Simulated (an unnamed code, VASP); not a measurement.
**One calculation of FeCo, two programs**

INCAR

```
SYSTEM = FeCo
PREC     = Accurate       ! precision mode
ENCUT    = 600            ! plane-wave cutoff, eV
EDIFF    = 1E-6           ! SCF threshold, eV
ISMEAR   = 0              ! smearing method
SIGMA    = 0.1            ! smearing width, eV
LREAL    = .FALSE.        ! projectors in reciprocal space
LASPH    = .TRUE.         ! aspherical terms in the spheres
NELM     = 200            ! most SCF steps
ALGO     = Normal         ! electronic algorithm
ISIF     = 2              ! what is computed and relaxed
LWAVE    = .FALSE.        ! write WAVECAR
LCHARG   = .TRUE.         ! write CHGCAR
ISPIN    = 2              ! spin polarisation
MAGMOM   = 3.09 2.02      ! initial moments
LORBIT   = 11             ! projections on sites
LMAXMIX  = 4              ! l up to which the mixer works
GGA      = PE             ! functional
LELF     = .TRUE.         ! ELF
LVHAR    = .TRUE.       
NBANDS   = 20             ! bands
GGA_COMPAT= .FALSE.
```

The input KPOINTS:

```
regular mesh
0
G
  14 14 14
  0 0 0
```

File POSCAR:

```
FeCo
1.0
    2.8449098726      0.0000000000      0.0000000000
    0.0000000000      2.8449098726      0.0000000000
    0.0000000000      0.0000000000      2.9018080701
Fe Co
1 1
Direct
    0.0000000000      0.0000000000      0.0000000000
    0.5000000000      0.5000000000      0.5000000000
```

Input for the unnamed code:

```yaml
crystal:
  lattice:
    - [2.8449098726, 0.0, 0.0]
    - [0.0, 2.8449098726, 0.0]
    - [0.0, 0.0, 2.9018080701]
  atoms:
    - { symbol: Fe, position: [0.0, 0.0, 0.0], spin: 3.09 }
    - { symbol: Co, position: [0.5, 0.5, 0.5], spin: 2.02 }
basis:
  ecutwfc: 420
kpoints:
  mp_grid: { grid: [14, 14, 14] }
hamiltonian:
  xc: pbe
scf:
  occupations: { method: gaussian, width: 0.1 }
output:
  forces: true
  stress: true
  eigenvalues: true
  populations: true
magnetization:
  spin_polarized: true
```

Change from the starting cell: strain along c alone, the other axes held, atoms relaxed: +2.0 %.

Alike in both runs: task single point; functional PBE; k mesh 14 × 14 × 14; occupations gaussian, width 0.1 eV; collinear spin.

|  | VASP | unnamed code |
| --- | --- | --- |
| version | VASP 6.6.1 | unnamed code |
| potentials or method | VASP PAW PBE potentials, release 64 (Fe, Co) | scalar-relativistic, plane waves, PAW |
| plane-wave cutoff (eV) | 600 | 420 |
| valence electrons in the cell | 17 | 33 |

```tsv
	VASP	unnamed code	unnamed code less VASP
gap on the k mesh at the Fermi level (eV)	none	none	-
pressure (GPa)	-4.0	-3.7	+0.36
traceless stress, the component that is largest in VASP (GPa)	-1.33	-1.32	+0.008
net moment per atom (μB)	2.27	2.28	+0.007
size of the moment on the site where the two differ most (μB)	1.77	1.84	+0.068
```

Site moments also hang on the region over which each program counts them. A gap of «none» marks a metal or a gap that the smearing closes. With one functional, cell and mesh, what is left measures potentials, basis and numerics. VASP's potentials hold 17 valence electrons a cell and the unnamed code's 33, so a difference there can come from the potentials and not from the codes.

Time and hardware:

- unnamed code: 50 s of wall time on 1 thread (processor not recorded), started by `dft run input.yaml --threads 1 --pin off --max-ram 1331MiB --backend cpu --events-out ev --progress --plain --runs-dir out`.

Each time is that of a single run on a shared host, so it is rough. A time includes anything else that the run computed. The unnamed code was a development build.
